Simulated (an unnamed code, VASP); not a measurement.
## One calculation of TaH, two programs

Contents of INCAR:

```
SYSTEM = TaH
ALGO = Normal ; EDIFF = 1E-7
ENCUT = 520 ; GGA = PE
ISIF = 2 ; ISMEAR = 0
LASPH = .TRUE. ; LCHARG = .FALSE.
LREAL = .FALSE. ; LWAVE = .FALSE.
NBANDS = 34 ; NELM = 80
PREC = Accurate ; SIGMA = 0.2
```

The input KPOINTS:

```
k-points
0
G
  6 4 4
  0 0 0
```

The input POSCAR:

```
TaH
1.0
    0.0000000000      3.4083408274      0.0000000000
    0.0000000000      0.0000000000      4.9234213932
    4.9239532562      0.0000000000      0.0000000000
Ta H
4 4
Direct
    0.2500000000      0.4958355045      0.7440719650
    0.7500000000      0.5041644955      0.2559280350
    0.7500000000      0.9958355045      0.7559280350
    0.2500000000      0.0041644955      0.2440719650
    0.2500000000      0.8701864756      0.6163863651
    0.7500000000      0.1298135244      0.3836136349
    0.7500000000      0.3701864756      0.8836136349
    0.2500000000      0.6298135244      0.1163863651
```

Input for the unnamed code:

```yaml
crystal:
  lattice:
    - [0.0, 3.4083408274, 0.0]
    - [0.0, 0.0, 4.9234213932]
    - [4.9239532562, 0.0, 0.0]
  atoms:
    - { symbol: Ta, position: [0.25, 0.4958355045, 0.744071965] }
    - { symbol: Ta, position: [0.75, 0.5041644955, 0.255928035] }
    - { symbol: Ta, position: [0.75, 0.9958355045, 0.755928035] }
    - { symbol: Ta, position: [0.25, 0.0041644955, 0.244071965] }
    - { symbol: H, position: [0.25, 0.8701864756, 0.6163863651] }
    - { symbol: H, position: [0.75, 0.1298135244, 0.3836136349] }
    - { symbol: H, position: [0.75, 0.3701864756, 0.8836136349] }
    - { symbol: H, position: [0.25, 0.6298135244, 0.1163863651] }
basis:
  ecutwfc: 420
kpoints:
  mp_grid: { grid: [6, 4, 4] }
hamiltonian:
  xc: pbe
scf:
  occupations: { method: gaussian, width: 0.2 }
  lower_state_search: "off"
output:
  forces: true
  stress: true
  eigenvalues: true
```

Alike in both runs: task single point; functional PBE; k mesh 6 × 4 × 4; occupations gaussian, width 0.2 eV; no spin polarisation.

|  | VASP | unnamed code |
| --- | --- | --- |
| version | VASP 6.6.1 | unnamed code |
| potentials or method | VASP PAW PBE potentials, release 64 (Ta_pv, H) | scalar-relativistic, plane waves, PAW |
| plane-wave cutoff (eV) | 520 | 420 |
| valence electrons in the cell | 48 | 56 |

|  | VASP | unnamed code | unnamed code less VASP |
| --- | --- | --- | --- |
| gap on the k mesh at the Fermi level (eV) | none | none | - |
| pressure (GPa) | 0.2 | 0.1 | -0.16 |
| traceless stress, the component that is largest in VASP (GPa) | -0.34 | -0.32 | +0.017 |
| rms of the force components (eV/Å) | 0.009 | 0.007 | -0.0022 |

Atom by atom the forces differ by 0.006 eV/Å (rms over components). A gap of «none» marks a metal or a gap that the smearing closes. VASP's potentials hold 48 valence electrons a cell and the unnamed code's 56, so a difference there can come from the potentials and not from the codes.

Spin-orbit coupling is off throughout.

Cost of the runs:

- unnamed code: 4.3 s of wall time on 1 thread of an AMD EPYC 7R43 (Zen 3), started by `dft run input.yaml --threads 1 --pin off --max-ram 2560MiB --backend cpu --events-out ev --progress --plain --runs-dir out`.

Each run was timed once on a shared host, so it is rough. A run may also have computed things that aren't shown. The unnamed code was a development build.
